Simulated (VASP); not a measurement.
Set up this calculation in VASP 6.6.1, as the native input.

| Quantity | Value |
| --- | --- |
| Task | single point |
| Functional | PBE |
| Potentials or basis | VASP PAW PBE potentials, release 64 (Cm, Te) |
| Cutoff | 520 eV |
| k mesh | 3 × 3 × 3 |
| Occupations | gaussian, width 0.05 eV |
| Spin | collinear spin |
| Starting moments | [0.5, 0.0, 0.0] μB |
| Hubbard terms | Cm f U = 4.0 eV |
| Dipole correction | no |
| Further INCAR settings | ALGO = Normal; EDIFF = 1e-06; NBANDS = 26 |

The structure of CmTe2 lies in POSCAR:

```
CmTe2
1.0
    0.0000000000      3.7591314452      3.7591314452
    3.7591314452      0.0000000000      3.7591314452
    3.7591314452      3.7591314452      0.0000000000
Cm Te
1 2
Direct
    0.0000000000      0.0000000000      0.0000000000
    0.2500000000      0.2500000000      0.2500000000
    0.7500000000      0.7500000000      0.7500000000
```

One way to write it, as run:

INCAR

```
  PREC = Accurate
  ENCUT = 520
  EDIFF = 1E-6
  ISMEAR = 0
  SIGMA = 0.05
  LREAL = False
  LASPH = True
  NELM = 150
  ALGO = Normal
  ISIF = 2
  LWAVE = False
  LCHARG = True
  ISPIN = 2
  MAGMOM = 0.5 0 0
  LORBIT = 11
  LMAXMIX = 6
  LDAU = True
  LDAUTYPE = 2
  LDAUL = 3 -1
  LDAUU = 4 0
  LDAUJ = 0 0
  LDAUPRINT = 1
  GGA = PE
  LELF = True
  LVHAR = True
  NBANDS = 26
```

KPOINTS

```
regular mesh
0
Gamma
  3 3 3
```

Potentials or basis: VASP PAW PBE potentials, release 64 (Cm, Te).

Launch:

```sh
$ cat potpaw_PBE.64/Cm/POTCAR potpaw_PBE.64/Te/POTCAR > POTCAR
$ mpirun -np 1 vasp_std > vasp.out
```

Results of the run:

The pressure is -0.3 GPa, the net moment is -0.89 μB per cell and the site moments are Cm -0.91; Te +0.02 μB. The valence electrons inside the program's atomic spheres are Cm 16.03; Te 3.40.

Caveat: the k points lie up to 0.48 Å⁻¹ apart; the magnetic or orbital state may not be the lowest; the U is typed as a test and isn't derived for this compound.

Wall time 2.6 min on 1 thread of Intel(R) Xeon(R) Platinum 8488C (Sapphire Rapids), on a shared host, peak memory 0.3 GiB.
